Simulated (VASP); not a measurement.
SnO2, 3 atoms in the cell. The cell holds a slab with vacuum, 3 atoms: a = 3.062 Å, b = 3.062 Å, c = 28.886 Å, α = 90.00°, β = 90.00°, γ = 120.00°. 

| Property | Result |
| --- | --- |
| Program | VASP 6.6.1 |
| Task | single point |
| Functional | r2SCAN |
| Potentials or basis | VASP PAW PBE potentials, release 64 (Sn_d, O) |
| Cutoff | 520 eV |
| k mesh | 12 × 12 × 1 |
| Occupations | gaussian, width 0.01 eV |
| Spin | no spin polarisation |
| Dipole correction | yes |
| Further INCAR settings | ALGO = Normal; EDIFF = 1e-07; NBANDS = 20 |

Potentials or basis: VASP PAW PBE potentials, release 64 (Sn_d, O).

Launch:

```sh
$ cat potpaw_PBE.64/Sn_d/POTCAR potpaw_PBE.64/O/POTCAR > POTCAR
$ cp INCAR.step1 INCAR
$ mpirun -np 1 vasp_std > vasp.out
$ cp INCAR.step2 INCAR
$ mpirun -np 1 vasp_std > vasp.out
```

Hardware: 1 thread of AMD EPYC 9R45 96-Core Processor (Zen 5), on a shared host.

Estimate the wall time of this run.

Run time: 7.2 min on 1 thread of AMD EPYC 9R45 96-Core Processor (Zen 5), with other jobs on the host, peak memory 0.39 GiB. Counts: k points 19.
